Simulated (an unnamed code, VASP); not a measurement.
K3I2Br in VASP and in the unnamed code

```
K I Br
1.0
     4.71106    0.00000    0.00000
    -2.35553    4.07989    0.00000
     0.00000    0.00000   12.49350
K I Br
3 2 1
Direct
  0.00000 0.00000 0.50000
  0.33333 0.66667 0.15193
  0.66667 0.33333 0.84807
  0.33333 0.66667 0.67414
  0.66667 0.33333 0.32586
  0.00000 0.00000 0.00000
```

Alike in both runs: functional LDA; k mesh 6 × 6 × 2; occupations gaussian, width 0.05 eV; no spin polarisation.

The unnamed code relaxed the structure, and its values are those at the end. VASP's run is a single point on that final structure, the one shown.

|  | VASP | unnamed code |
| --- | --- | --- |
| version | VASP 6.6.1 | unnamed code |
| potentials or method | VASP PAW LDA potentials, release 64 (K_sv, I, Br) | scalar-relativistic, plane waves, PAW |
| plane-wave cutoff (eV) | 520 | 420 |
| valence electrons in the cell | 48 | 68 |

VASP gave:

* gap on the k mesh at the Fermi level (eV): 3.41
* least direct gap on the mesh (eV): 3.41
* pressure (GPa): -1.1

Q: Estimate the unnamed code's values.

A: gap on the k mesh at the Fermi level (eV): 3.40; least direct gap on the mesh (eV): 3.40; pressure (GPa): -1.1.

LDA's correlation is that of Perdew and Zunger in VASP and of Perdew and Wang (1992) in the unnamed code. VASP's potentials hold 48 valence electrons a cell and the unnamed code's 68, so a difference there can come from the potentials and not from the codes. The unnamed code's warnings: stress scf threshold loose.

Neither program's run includes spin-orbit coupling.

How long it took:

- unnamed code: 31 s of wall time on 1 thread of an Intel Xeon at 2.7 GHz, started by `dft run input.yaml --threads 1 --pin off --max-ram 2048MiB --backend cpu --events-out ev --progress --plain --runs-dir out`.

Each time is that of a single run on a host shared with other jobs, which can slow it. The unnamed code's time covers its whole relaxation, of 3 steps. The unnamed code was a development build. These times show the scale of the cost.
